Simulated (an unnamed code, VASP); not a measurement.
**FeO in VASP and in the unnamed code**

The input INCAR:

```
SYSTEM = FeO
PREC = Accurate
ENCUT = 520
EDIFF = 1E-7
ISMEAR = 0
SIGMA = 0.02
LREAL = .FALSE.
LASPH = .TRUE.
NELM = 150
ALGO = Normal
ISIF = 2
LWAVE = .FALSE.
LCHARG = .FALSE.
LMAXMIX = 4
LDAU = .TRUE.
LDAUTYPE = 2
LDAUL = 2 -1
LDAUU = 5.3 0
LDAUJ = 0 0
LDAUPRINT = 1
GGA = PE
NBANDS = 22
```

File KPOINTS:

```
Automatic mesh
0
G
  10 10 6
  0 0 0
```

File POSCAR:

```
FeO
1.0
    3.0889798987      0.0000000000      0.0000000000
    1.5416174813      2.7176588678      0.0000000000
    0.1400207057      0.2375401729      5.3369497776
Fe O
2 2
Direct
    0.5000000000      0.5000000000      0.0000000000
    0.5000000000      0.5000000000      0.5000000000
    0.1637630000      0.1709330000      0.2557010000
    0.8362370000      0.8290670000      0.7442990000
```

Input for the unnamed code:

```yaml
crystal:
  lattice:
    - [3.0889798987, 0.0, 0.0]
    - [1.5416174813, 2.7176588678, 0.0]
    - [0.1400207057, 0.2375401729, 5.3369497776]
  atoms:
    - { symbol: Fe, position: [0.5, 0.5, 0.0] }
    - { symbol: Fe, position: [0.5, 0.5, 0.5] }
    - { symbol: O, position: [0.163763, 0.170933, 0.255701] }
    - { symbol: O, position: [0.836237, 0.829067, 0.744299] }
basis:
  ecutwfc: 420
kpoints:
  mp_grid: { grid: [10, 10, 6] }
hamiltonian:
  xc: pbe
  hubbard: { sites: [{ species: Fe, l: d, u_eff: 5.3 }] }
scf:
  occupations: { method: gaussian, width: 0.02 }
output:
  forces: true
  stress: true
  eigenvalues: true
```

Alike in both runs: task single point; functional PBE; k mesh 10 × 10 × 6; occupations gaussian, width 0.02 eV; no spin polarisation; Hubbard terms Fe d U = 5.3 eV.

|  | VASP | unnamed code |
| --- | --- | --- |
| version | VASP 6.6.1 | unnamed code |
| potentials or method | VASP PAW PBE potentials, release 64 (Fe, O) | scalar-relativistic, plane waves, PAW |
| plane-wave cutoff (eV) | 520 | 420 |
| valence electrons in the cell | 28 | 44 |

|  | VASP | unnamed code | unnamed code less VASP |
| --- | --- | --- | --- |
| gap on the k mesh at the Fermi level (eV) | 2.49 | 2.48 | -0.006 |
| least direct gap on the mesh (eV) | 2.49 | 2.48 | -0.006 |
| pressure (GPa) | -26.6 | -26.6 | -0.04 |
| traceless stress, the component that is largest in VASP (GPa) | -2.04 | -1.32 | +0.720 |
| rms of the force components (eV/Å) | 0.107 | 0.103 | -0.0044 |

The programs project onto different local orbitals, so the same U acts differently, and such runs can settle in different states. Atom by atom the forces differ by 0.005 eV/Å (rms over components). VASP's potentials hold 28 valence electrons a cell and the unnamed code's 44, so a difference there can come from the potentials and not from the codes.

Cost of the runs:

- unnamed code: 49 s of wall time on 1 thread of an Arm Neoverse V1, started by `dft run input.yaml --threads 1 --pin off --max-ram 2560MiB --backend cpu --events-out ev --progress --plain --runs-dir out`.

Each time is that of a single run on a host shared with other jobs, which can slow it. A time includes anything else that the run computed. The unnamed code was a development build.
